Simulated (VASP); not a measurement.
# Rh (Fm-3m) in VASP: further runs

Rh is run at these levels: PBE; tasks: relaxation of cell and atoms, single point.

Everything below comes from runs of VASP 6.6.1. Logs are shortened: lines on timing, memory, paths and dates and some standing lists are left out, and cuts for length are marked.

### Step 1. The cell of the first run

It takes space group Fm-3m (No. 225, cubic). Conventional cell: a = 3.834 Å, b = 3.834 Å, c = 3.834 Å, α = 90.00°, β = 90.00°, γ = 90.00°. Rh (site symmetry m-3m) has 12 Rh at 2.71 Å within 3.6 Å.

### Step 2. Relaxation of cell and atoms, PBE

Input file INCAR:

```
  ALGO = Normal
  EDIFF = 1E-7
  EDIFFG = -0.002
  ENCUT = 500
  GGA = PE
  GGA_COMPAT = False
  IBRION = 2
  ISIF = 3
  ISMEAR = 0
  LASPH = True
  LCHARG = False
  LREAL = False
  LWAVE = False
  NELM = 120
  NELMIN = 4
  NSW = 100
  PREC = Accurate
  SIGMA = 0.1
```

Input file KPOINTS:

```
k-points
0
Gamma
  18 18 18
```

Input file POSCAR:

```
Rh
1.0
    0.0000000000      1.9168328422      1.9168328422
    1.9168328422      0.0000000000      1.9168328422
    1.9168328422      1.9168328422      0.0000000000
Rh
1
Direct
    0.0000000000      0.0000000000      0.0000000000
```

Potentials or basis: VASP PAW PBE potentials, release 64 (Rh_pv).

Command:

```console
> cat potpaw_PBE.64/Rh_pv/POTCAR > POTCAR
> mpirun -np 1 vasp_std > vasp.out
```

OUTCAR:

```text
EDIFF = 1E-7
   EDIFFG = -0.002
   ENCUT = 500
   GGA = PE
   IBRION = 2
   ISIF = 3
   ISMEAR = 0
   LASPH = True
   LREAL = False
   NELM = 120
   NELMIN = 4
   NSW = 100
   PREC = Accurate

 ion  position               nearest neighbor table
   1  0.000  0.000  0.000-

  LATTYP: Found a face centered cubic cell.
 ALAT       =     3.8336656844

  Lattice vectors:

 A1 = (   0.0000000000,   1.9168328422,   1.9168328422)
 A2 = (   1.9168328422,   0.0000000000,   1.9168328422)
 A3 = (   1.9168328422,   1.9168328422,   0.0000000000)

Analysis of symmetry for initial positions (statically):
=====================================================================
 Subroutine PRICEL returns:
 Original cell was already a primitive cell.

 Routine SETGRP: Setting up the symmetry group for a
 face centered cubic supercell.

 Subroutine GETGRP returns: Found 48 space group operations
 (whereof 48 operations were pure point group operations)
 out of a pool of 48 trial point group operations.

The static configuration has the point symmetry O_h .

Analysis of symmetry for dynamics (positions and initial velocities):
=====================================================================
 Subroutine PRICEL returns:
 Original cell was already a primitive cell.

 Routine SETGRP: Setting up the symmetry group for a
 face centered cubic supercell.

 Subroutine GETGRP returns: Found 48 space group operations
 (whereof 48 operations were pure point group operations)
 out of a pool of 48 trial point group operations.

The dynamic configuration has the point symmetry O_h .

 Subroutine INISYM returns: Found 48 space group operations
 (whereof 48 operations are pure point group operations),
 and found     1 'primitive' translations

----------------------------------------------------------------------------------------

                                     Primitive cell

  volume of cell :      14.0858

  direct lattice vectors                    reciprocal lattice vectors
     0.000000000  1.916832842  1.916832842    -0.260846950  0.260846950  0.260846950
     1.916832842  0.000000000  1.916832842     0.260846950 -0.260846950  0.260846950
     1.916832842  1.916832842  0.000000000     0.260846950  0.260846950 -0.260846950

  length of vectors
     2.710811002  2.710811002  2.710811002     0.451800170  0.451800170  0.451800170

  position of ions in fractional coordinates (direct lattice)
     0.000000000  0.000000000  0.000000000

  ion indices of the primitive-cell ions
   primitive index   ion index
                 1           1
[... 93 lines left out ...]
  volume/ion in A,a.u.               =      14.09        95.06
  Fermi-wavevector in a.u.,A,eV,Ry     =   1.671774  3.159196 38.025967  2.794830
  Thomas-Fermi vector in A             =   2.757038
   LORBIT       =      0    0 simple, 1 ext, 2 COOP (PROOUT), +10 PAW based schemes
   GGA     = PE    functional components
   LHFCALC =     F    Hartree Fock is set to
   AEXX    =    0.0000 exact exchange contribution
   IVDW    =     0    specifies the selected vdW correction
   LEPSILON=     F    determine dielectric tensor
   LRPA    =     F    only Hartree local field effects (RPA)
 conjugate gradient relaxation of ions
 non-spin polarized calculation
 Gauss-broadening in eV      SIGMA  =   0.10
  energy-cutoff  :      500.00
  volume of cell :       14.09
 maximum number of plane-waves:       369
   NGX =  9   NGY =  9   NGZ =  9

--------------------------------------- Ionic step        1  -------------------------------------------

 number of electron      15.0000002 magnetization

 Free energy of the ion-electron system (eV)
  ---------------------------------------------------
  ext. energy  EPLUGINS =         0.00000000
  ---------------------------------------------------
  free energy    TOTEN  =        -7.26160072 eV

  energy without entropy =       -7.25439973  energy(sigma->0) =       -7.25800022

------------------------ aborting loop because EDIFF is reached ----------------------------------------

  FORCE on cell =-STRESS in cart. coord.  units (eV):
  Direction    XX          YY          ZZ          XY          YZ          ZX
  --------------------------------------------------------------------------------------
  -------------------------------------------------------------------------------------
  Total       -0.0574663     -0.0574663     -0.0574663      0.0000000     -0.0000000      0.0000000
  in kB       -6.5364398     -6.5364398     -6.5364398      0.0000000     -0.0000000      0.0000000
  external PRESSURE =      -6.5364398 kB  Pullay stress =       0.0000000 kB
[... 57 lines left out ...]
--------------------------------------- Ionic step        3  -------------------------------------------

 number of electron      15.0000003 magnetization

 Free energy of the ion-electron system (eV)
  ---------------------------------------------------
  ext. energy  EPLUGINS =         0.00000000
  ---------------------------------------------------
  free energy    TOTEN  =        -7.26167733 eV

  energy without entropy =       -7.25450986  energy(sigma->0) =       -7.25809360

 E-fermi :  11.5135     XC(G=0): -13.8936

 val. band max:       11.5133580989   @ k =   0.5000   0.3889   0.0556
 cond. band min:      11.5214828657   @ k =  -0.4444   0.3333   0.1667
 fundamental gap:      0.0081247668
 Fermi energy:        11.5135393475

 k-point     1 :       0.0000    0.0000    0.0000
  band No.  band energies     occupation
      1     -34.8368      2.00000
      2     -34.8368      2.00000
      3     -34.8368      2.00000
      4       3.7113      2.00000
      5       8.5321      2.00000
      6       8.5321      2.00000
      7       8.5321      2.00000
      8      10.5466      2.00000
      9      10.5466      2.00000
     10      27.5211      0.00000
     11      32.0945      0.00000
[... 309 lines left out ...]
 k-point    24 :      -0.2222    0.0556    0.0000
  band No.  band energies     occupation
      1     -35.1643      2.00000
      2     -34.9039      2.00000
      3     -34.8744      2.00000
      4       5.5202      2.00000
      5       8.1989      2.00000
      6       8.9115      2.00000
      7       8.9625      2.00000
      8      10.3650      2.00000
      9      11.0218      2.00000
     10      26.8178      0.00000
     11      29.1301      0.00000

 [... further k-points ...]

------------------------ aborting loop because EDIFF is reached ----------------------------------------

  FORCE on cell =-STRESS in cart. coord.  units (eV):
  Direction    XX          YY          ZZ          XY          YZ          ZX
  --------------------------------------------------------------------------------------
  -------------------------------------------------------------------------------------
  Total        0.0011547      0.0011547      0.0011547     -0.0000000     -0.0000000      0.0000000
  in kB        0.1316810      0.1316810      0.1316810     -0.0000000     -0.0000000      0.0000000
  external PRESSURE =       0.1316810 kB  Pullay stress =       0.0000000 kB
[... 16 lines left out ...]
  FREE ENERGIE OF THE ION-ELECTRON SYSTEM (eV)
  ---------------------------------------------------
  free  energy   TOTEN  =        -7.2616773338 eV

  energy  without entropy=       -7.2545098647  energy(sigma->0) =       -7.25809360

 reached required accuracy - stopping structural energy minimisation
```

CONTCAR:

```text
Rh
   1.00000000000000
     0.0000000000000000    1.9151545256556497    1.9151545256556497
     1.9151545256556497    0.0000000000000000    1.9151545256556497
     1.9151545256556497    1.9151545256556497   -0.0000000000000000
  Rh
     1
Direct
     0.0000000000000000    0.0000000000000000    0.0000000000000000

  0.00000000E+00  0.00000000E+00  0.00000000E+00
```

Wall time 33 s (1 thread of Intel Xeon 8481C, shared host); peak memory 0.15 GiB.

Results:

```
Free energy                           : -7.2617 eV
Relaxed volume                        : 14.05 Å³/atom
Relaxed cell                          : a = 2.708 Å, b = 2.708 Å, c = 2.708 Å, α = 60.00°, β = 60.00°, γ = 60.00°
Space group after relaxing (to 0.1 Å) : Fm-3m (No. 225)
Energy gained by relaxing             : 0.1 meV/atom
Ionic steps                           : 3
Pressure after relaxing               : 0.0 GPa
Band gap on the k mesh                : zero (an odd number of electrons rules out a gap without spin polarisation)
```

Final structure:
```cif
data_structure
_symmetry_space_group_name_H-M 'P 1'
_symmetry_Int_Tables_number 1
_cell_length_a 2.7084
_cell_length_b 2.7084
_cell_length_c 2.7084
_cell_angle_alpha 60.000
_cell_angle_beta 60.000
_cell_angle_gamma 60.000
_cell_volume 14.05
loop_
_atom_site_label
_atom_site_type_symbol
_atom_site_fract_x
_atom_site_fract_y
_atom_site_fract_z
_atom_site_occupancy
Rh1 Rh 0.00000 0.00000 0.00000 1
```

(Continued in part 2 of 2.)

The gap in the log of VASP goes by the Fermi energy; the results here count the filled bands.